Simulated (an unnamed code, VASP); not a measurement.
One calculation of Mg4Se, two programs

```
Mg Se
1.0
    -2.30929    2.30929    4.23080
     2.30929   -2.30929    4.23080
     2.30929    2.30929   -4.23080
Mg Se
4 1
Direct
  0.74815 0.74815 0.00000
  0.50000 0.00000 0.50000
  0.00000 0.50000 0.50000
  0.25185 0.25185 0.00000
  0.00000 0.00000 0.00000
```

Change from the starting cell: species swapped into the PbF4 type (I4/mmm, No. 139).

Alike in both runs: task relaxation of cell and atoms; functional PBE; k mesh 6 × 6 × 6; occupations gaussian, width 0.1 eV; no spin polarisation.

|  | VASP | unnamed code |
| --- | --- | --- |
| version | VASP 6.6.1 | unnamed code |
| potentials or method | VASP PAW PBE potentials, release 64 (Mg, Se) | scalar-relativistic, plane waves, PAW |
| plane-wave cutoff (eV) | 600 | 420 |
| valence electrons in the cell | 14 | 56 |

The unnamed code gave:

| Property | Result |
| --- | --- |
| gap on the k mesh at the Fermi level, each at its own relaxed structure (eV) | none |
| relaxed volume (Å³/atom) | 25.59 |
| relaxed length of the cell vector where the two differ most in proportion (Å) | 5.892 |

Question: Which values does VASP return?

Answer: gap on the k mesh at the Fermi level, each at its own relaxed structure (eV): none; relaxed volume (Å³/atom): 25.49; relaxed length of the cell vector where the two differ most in proportion (Å): 5.843.

A gap of «none» marks a metal or a gap that the smearing closes. VASP's potentials hold 14 valence electrons a cell and the unnamed code's 56, so a difference there can come from the potentials and not from the codes.

Noted on VASP's run: the volume moved by over 15 %.

Cost of the runs:

|  | VASP | unnamed code |
| --- | --- | --- |
| wall time | not given | 36 s |
| run on | 1 core | 1 thread |
| processor | AMD EPYC 7R13 (Zen 3) | Arm Neoverse V2 |
| launch command | `mpirun -np 1 vasp_std > vasp.out` | `dft run input.yaml --threads 1 --pin off --max-ram 2560MiB --backend cpu --events-out ev --progress --plain --runs-dir out` |

Each time is that of a single run on a host shared with other jobs, which can slow it. The unnamed code's time covers its whole relaxation, of 6 steps. The unnamed code was a development build. These times show the scale of the cost.
